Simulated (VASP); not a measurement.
# NbC (Niobocarbide) (Fm-3m) in VASP: settings compared

NbC (Niobocarbide) is run at these levels: PBE, LDA; tasks: single point.

Program: VASP 6.6.1. These are calculated values, not measurements. Logs are shortened: lines on timing, memory, paths and dates and some standing lists are left out, and cuts for length are marked.

## 1. The cell of the first run

It takes space group Fm-3m (No. 225, cubic). The conventional cell has a = 4.378 Å, b = 4.378 Å, c = 4.378 Å, α = 90.00°, β = 90.00°, γ = 90.00°. Nb (site symmetry m-3m) has 6 C at 2.19 Å within 2.9 Å. C (site symmetry m-3m) has 6 Nb at 2.19 Å within 2.9 Å.

## 2. Single point, PBE

INCAR

```
ALGO = Normal
EDIFF = 1E-6
ENCUT = 600
GGA = PE
GGA_COMPAT = False
ISIF = 2
ISMEAR = -1
LASPH = True
LCHARG = True
LELF = True
LREAL = False
LVHAR = True
LWAVE = False
NBANDS = 16
NELM = 120
PREC = Accurate
SIGMA = 0.05
```

KPOINTS

```
k-points
0
Gamma
  10 10 10
```

POSCAR

```
NbC
1.0
    0.0000000000      2.1889341392      2.1889341392
    2.1889341392      0.0000000000      2.1889341392
    2.1889341392      2.1889341392      0.0000000000
Nb C
1 1
Direct
    0.0000000000      0.0000000000      0.0000000000
    0.5000000000      0.5000000000      0.5000000000
```

Potentials or basis: VASP PAW PBE potentials, release 64 (Nb_sv, C).

Run with:

```console
$ cat potpaw_PBE.64/Nb_sv/POTCAR potpaw_PBE.64/C/POTCAR > POTCAR
$ mpirun -np 1 vasp_std > vasp.out
```

OUTCAR:

```text
EDIFF = 1E-6
   ENCUT = 600
   GGA = PE
   ISIF = 2
   ISMEAR = -1
   LASPH = True
   LREAL = False
   NELM = 120
   PREC = Accurate

 ion  position               nearest neighbor table
   1  0.000  0.000  0.000-   2 2.19   2 2.19   2 2.19   2 2.19   2 2.19   2 2.19
   2  0.500  0.500  0.500-   1 2.19   1 2.19   1 2.19   1 2.19   1 2.19   1 2.19

  LATTYP: Found a face centered cubic cell.
 ALAT       =     4.3778682784

  Lattice vectors:

 A1 = (   0.0000000000,   2.1889341392,   2.1889341392)
 A2 = (   2.1889341392,   0.0000000000,   2.1889341392)
 A3 = (   2.1889341392,   2.1889341392,   0.0000000000)

Analysis of symmetry for initial positions (statically):
=====================================================================
 Subroutine PRICEL returns:
 Original cell was already a primitive cell.

 Routine SETGRP: Setting up the symmetry group for a
 face centered cubic supercell.

 Subroutine GETGRP returns: Found 48 space group operations
 (whereof 48 operations were pure point group operations)
 out of a pool of 48 trial point group operations.

The static configuration has the point symmetry O_h .

Analysis of symmetry for dynamics (positions and initial velocities):
=====================================================================
 Subroutine PRICEL returns:
 Original cell was already a primitive cell.

 Routine SETGRP: Setting up the symmetry group for a
 face centered cubic supercell.

 Subroutine GETGRP returns: Found 48 space group operations
 (whereof 48 operations were pure point group operations)
 out of a pool of 48 trial point group operations.

The dynamic configuration has the point symmetry O_h .

 Subroutine INISYM returns: Found 48 space group operations
 (whereof 48 operations are pure point group operations),
 and found     1 'primitive' translations

----------------------------------------------------------------------------------------

                                     Primitive cell

  volume of cell :      20.9763

  direct lattice vectors                    reciprocal lattice vectors
     0.000000000  2.188934139  2.188934139    -0.228421674  0.228421674  0.228421674
     2.188934139  0.000000000  2.188934139     0.228421674 -0.228421674  0.228421674
     2.188934139  2.188934139  0.000000000     0.228421674  0.228421674 -0.228421674

  length of vectors
     3.095620347  3.095620347  3.095620347     0.395637945  0.395637945  0.395637945

  position of ions in fractional coordinates (direct lattice)
     0.000000000  0.000000000  0.000000000
     0.500000000  0.500000000  0.500000000

  ion indices of the primitive-cell ions
   primitive index   ion index
                 1           1
                 2           2

----------------------------------------------------------------------------------------

 KPOINTS: k-points

Automatic generation of k-mesh.
 Grid dimensions read from file:
 generate k-points for:   10   10   10

 Generating k-lattice:

  Cartesian coordinates                     Fractional coordinates (reciprocal lattice)
    -0.022842167  0.022842167  0.022842167     0.100000000  0.000000000  0.000000000
     0.022842167 -0.022842167  0.022842167     0.000000000  0.100000000  0.000000000
     0.022842167  0.022842167 -0.022842167     0.000000000  0.000000000  0.100000000

  Length of vectors
     0.039563794  0.039563794  0.039563794

  Shift w.r.t. Gamma in fractional coordinates (k-lattice)
     0.000000000  0.000000000  0.000000000

 Subroutine IBZKPT returns following result:
 ===========================================

 Found     47 irreducible k-points:

 Following reciprocal coordinates:
            Coordinates               Weight
  0.000000  0.000000  0.000000      1.000000
  0.100000  0.000000  0.000000      8.000000
  0.200000  0.000000  0.000000      8.000000
  0.300000  0.000000  0.000000      8.000000
  0.400000  0.000000  0.000000      8.000000
  0.500000  0.000000  0.000000      4.000000
[... 16 lines left out ...]
  0.300000  0.300000  0.000000      6.000000
  0.400000  0.300000  0.000000     24.000000
 [... further k-points ...]
   k-points           NKPTS =     47   k-points in BZ     NKDIM =     47   number of bands    NBANDS=     16
   number of dos      NEDOS =    301   number of ions     NIONS =      2
   total plane-waves  NPLWV =  21952
   dimension x,y,z NGX =    28 NGY =   28 NGZ =   28
   dimension x,y,z NGXF=    56 NGYF=   56 NGZF=   56
   ions per type =               1   1
   NGX,Y,Z   is equivalent  to a cutoff of  15.04, 15.04, 15.04 a.u.
   NGXF,Y,Z  is equivalent  to a cutoff of  30.07, 30.07, 30.07 a.u.
 SYSTEM =  unknown system
   PREC   = accura    normal or accurate (medium, high low for compatibility)
   ISTART =      0    job   : 0-new  1-cont  2-samecut
   ICHARG =      2    charge: 1-file 2-atom 10-const
   ISPIN  =      1    spin polarized calculation?
   LNONCOLLINEAR =      F non collinear calculations
   LSORBIT =      F    spin-orbit coupling
   LASPH  =      T    aspherical Exc in radial PAW
   ENCUT  =  600.0 eV  44.10 Ry    6.64 a.u.   6.18  6.18  6.18*2*pi/ulx,y,z
   NELM   =    120;   NELMIN=  2; NELMDL= -5     # of ELM steps
   EDIFF  = 0.1E-05   stopping-criterion for ELM
   LREAL  =      F    real-space projection
   EDIFFG = 0.1E-04   stopping-criterion for IOM
   NSW    =      0    number of steps for IOM
   IBRION =     -1    ionic relax: 0-MD 1-quasi-New 2-CG
   NFREE  =      0    steps in history (QN), initial steepest desc. (CG)
   ISIF   =      2    stress and relaxation
   ISYM   =      2    0-nonsym 1-usesym 2-fastsym
   POTIM  = 0.5000    time-step for ionic-motion
   TEBEG  =    0.0;   TEEND  =   0.0 temperature during run
   PSTRESS=    0.0 pullay stress
   NELECT =      17.0000    total number of electrons
   NUPDOWN=      -1.0000    fix difference up-down
   EMIN   =  10.00;   EMAX   =-10.00  energy-range for DOS
   EFERMI =   0.00;   METHOD = LEGACY
   ISMEAR =    -1;   SIGMA  =   0.05  broadening in eV -4-tet -1-fermi 0-gaus
   EFERMI_NEDOS =   21; number of points for ismear=-14 and -15
   IALGO  =     38    algorithm
   IMIX   =      4    mixing-type and parameters
     AMIX     =   0.40;   BMIX     =  1.00
     AMIX_MAG =   1.60;   BMIX_MAG =  1.00
  volume/ion in A,a.u.               =      10.49        70.78
  Fermi-wavevector in a.u.,A,eV,Ry     =   1.526330  2.884345 31.697266  2.329683
  Thomas-Fermi vector in A             =   2.634378
   LORBIT       =      0    0 simple, 1 ext, 2 COOP (PROOUT), +10 PAW based schemes
   GGA     = PE    functional components
   LHFCALC =     F    Hartree Fock is set to
   AEXX    =    0.0000 exact exchange contribution
   IVDW    =     0    specifies the selected vdW correction
   LEPSILON=     F    determine dielectric tensor
   LRPA    =     F    only Hartree local field effects (RPA)
 non-spin polarized calculation
  energy-cutoff  :      600.00
  volume of cell :       20.98
 maximum number of plane-waves:       725
 NGX is ok and might be reduce to    28
   NGX = 13   NGY = 13   NGZ = 13

 number of electron      17.0000000 magnetization

 Free energy of the ion-electron system (eV)
  ---------------------------------------------------
  ext. energy  EPLUGINS =         0.00000000
  ---------------------------------------------------
  free energy    TOTEN  =       -20.44611891 eV

  energy without entropy =      -20.44351743  energy(sigma->0) =      -20.44481817

 E-fermi :  13.4453     XC(G=0): -13.4202

 val. band max:       13.3414740908   @ k =  -0.4000   0.4000   0.1000
 cond. band min:      13.6175114434   @ k =  -0.2000   0.2000   0.0000
 fundamental gap:      0.2760373526
 Fermi energy:        13.4452824374

 k-point     1 :       0.0000    0.0000    0.0000
  band No.  band energies     occupation
      1     -42.1516      2.00000
      2     -17.8029      2.00000
      3     -17.8029      2.00000
      4     -17.8029      2.00000
      5      -0.2624      2.00000
      6      12.0896      2.00000
[... 8 lines left out ...]
     15      23.5073      0.00000
     16      36.8418      0.00000

 k-point     2 :       0.1000    0.0000    0.0000
  band No.  band energies     occupation
      1     -42.1383      2.00000
      2     -17.9106      2.00000
      3     -17.8125      2.00000
      4     -17.8125      2.00000
      5       0.0146      2.00000
      6      11.0695      2.00000
[... 8 lines left out ...]
     15      24.1666      0.00000
     16      35.0168      0.00000

 k-point     3 :       0.2000    0.0000    0.0000
  band No.  band energies     occupation
      1     -42.1032      2.00000
      2     -18.1845      2.00000
      3     -17.8376      2.00000
      4     -17.8376      2.00000
      5       0.7769      2.00000
      6       9.4405      2.00000
[... 8 lines left out ...]
     15      25.7153      0.00000
     16      32.8057      0.00000

 k-point     4 :       0.3000    0.0000    0.0000
  band No.  band energies     occupation
      1     -42.0595      2.00000
      2     -18.5082      2.00000
      3     -17.8682      2.00000
      4     -17.8682      2.00000
      5       1.8542      2.00000
      6       7.8171      2.00000
[... 8 lines left out ...]
     15      27.3372      0.00000
     16      29.9278      0.00000
[... 324 lines left out ...]
 k-point    22 :      -0.2000    0.2000    0.0000
  band No.  band energies     occupation
      1     -42.0444      2.00000
      2     -18.4484      2.00000
      3     -18.0782      2.00000
      4     -17.8558      2.00000
      5       2.0030      2.00000
      6       7.5581      2.00000
[... 8 lines left out ...]
     15      26.8718      0.00000
     16      28.8827      0.00000

 k-point    23 :       0.3000    0.3000    0.0000
  band No.  band energies     occupation
      1     -42.0290      2.00000
      2     -18.4319      2.00000
      3     -18.0370      2.00000
      4     -18.0370      2.00000
      5       1.3975      2.00000
      6       7.8667      2.00000
[... 8 lines left out ...]
     15      28.7922      0.00000
     16      29.2959      0.00000

 k-point    24 :       0.4000    0.3000    0.0000
  band No.  band energies     occupation
      1     -42.0007      2.00000
      2     -18.5619      2.00000
      3     -18.1065      2.00000
      4     -18.0738      2.00000
      5       1.5031      2.00000
      6       8.1419      2.00000
[... 8 lines left out ...]
     15      26.9304      0.00000
     16      29.6284      0.00000

 [... further k-points ...]
[... 5 lines left out ...]
  --------------------------------------------------------------------------------------
  -------------------------------------------------------------------------------------
  Total        3.2179565      3.2179565      3.2179565      0.0000000      0.0000000      0.0000000
  in kB      245.7891318    245.7891318    245.7891318      0.0000000      0.0000000      0.0000000
  external PRESSURE =     245.7891318 kB  Pullay stress =       0.0000000 kB

 VOLUME and BASIS-vectors are now :
 -----------------------------------------------------------------------------
  energy-cutoff  :      600.00
  volume of cell :       20.98
      direct lattice vectors                 reciprocal lattice vectors
     0.000000000  2.188934139  2.188934139    -0.228421674  0.228421674  0.228421674
     2.188934139  0.000000000  2.188934139     0.228421674 -0.228421674  0.228421674
     2.188934139  2.188934139  0.000000000     0.228421674  0.228421674 -0.228421674

 POSITION                                       TOTAL-FORCE (eV/Angst)
 -----------------------------------------------------------------------------------
      0.00000      0.00000      0.00000        -0.000000      0.000000      0.000000
      2.18893      2.18893      2.18893         0.000000     -0.000000     -0.000000
 -----------------------------------------------------------------------------------
    total drift:                               -0.000000      0.000000      0.000000

  FREE ENERGIE OF THE ION-ELECTRON SYSTEM (eV)
  ---------------------------------------------------
  free  energy   TOTEN  =       -20.4461189051 eV

  energy  without entropy=      -20.4435174335  energy(sigma->0) =      -20.44481817
```

Wall time 25 s (1 thread of Intel Xeon 6975P-C, shared host); peak memory 0.17 GiB.

What came out:

- Free energy: -20.4461 eV
- Pressure: 24.6 GPa

Levels at points of the mesh, in eV from the Fermi level:
```
           k point  band 6  band 7  band 8  band 9  band 10  band 11  band 12  band 13
(0.00, 0.00, 0.00)   -1.36   -1.36   -1.36   -0.20    -0.20    -0.20     0.47     0.47
(0.50, 0.00, 0.00)   -7.88   -5.39   -5.39    2.43     2.43     3.98     6.03     9.70
(0.50, 0.50, 0.00)   -4.46   -3.76   -1.24   -1.24     2.27     3.64     3.64     7.30
```

## 3. Single point, LDA

This run uses another cell than the first one, of 10.71 Å³/atom, 1.021 times its volume.

INCAR

```
SYSTEM = NbC
PREC = Accurate
ENCUT = 600
EDIFF = 1E-6
ISMEAR = -1
SIGMA = 0.05
LREAL = .FALSE.
LASPH = .TRUE.
NELM = 120
ALGO = Normal
ISIF = 2
LWAVE = .FALSE.
LCHARG = .FALSE.
GGA = CA
NBANDS = 16
GGA_COMPAT = .FALSE.
```

KPOINTS

```
Automatic mesh
0
G
  10 10 10
  0 0 0
```

POSCAR

```
NbC
1.0
    0.0000000000      2.2043496763      2.2043496763
    2.2043496763      0.0000000000      2.2043496763
    2.2043496763      2.2043496763      0.0000000000
Nb C
1 1
Direct
    0.0000000000      0.0000000000      0.0000000000
    0.5000000000      0.5000000000      0.5000000000
```

Potentials or basis: VASP PAW LDA potentials, release 64 (Nb_sv, C).

Run with:

```console
$ cat potpaw_LDA.64/Nb_sv/POTCAR potpaw_LDA.64/C/POTCAR > POTCAR
$ mpirun -np 1 vasp_std > vasp.out
```

Wall time 21 s (1 thread of Intel Xeon 6975P-C, shared host); peak memory 0.15 GiB.

It converged, with:

```
Free energy : -22.6539 eV
Pressure    : 4.1 GPa
```

Levels at points of the mesh, in eV from the Fermi level:
| k point | band 6 | band 7 | band 8 | band 9 | band 10 | band 11 | band 12 | band 13 |
| --- | --- | --- | --- | --- | --- | --- | --- | --- |
| (0.00, 0.00, 0.00) | -1.34 | -1.34 | -1.34 | -0.17 | -0.17 | -0.17 | 0.45 | 0.45 |
| (0.50, 0.00, 0.00) | -7.73 | -5.26 | -5.26 | 2.34 | 2.34 | 3.85 | 6.02 | 9.45 |
| (0.50, 0.50, 0.00) | -4.36 | -3.72 | -1.22 | -1.22 | 2.20 | 3.52 | 3.52 | 7.12 |

(Part 1 of 2 ends here.)
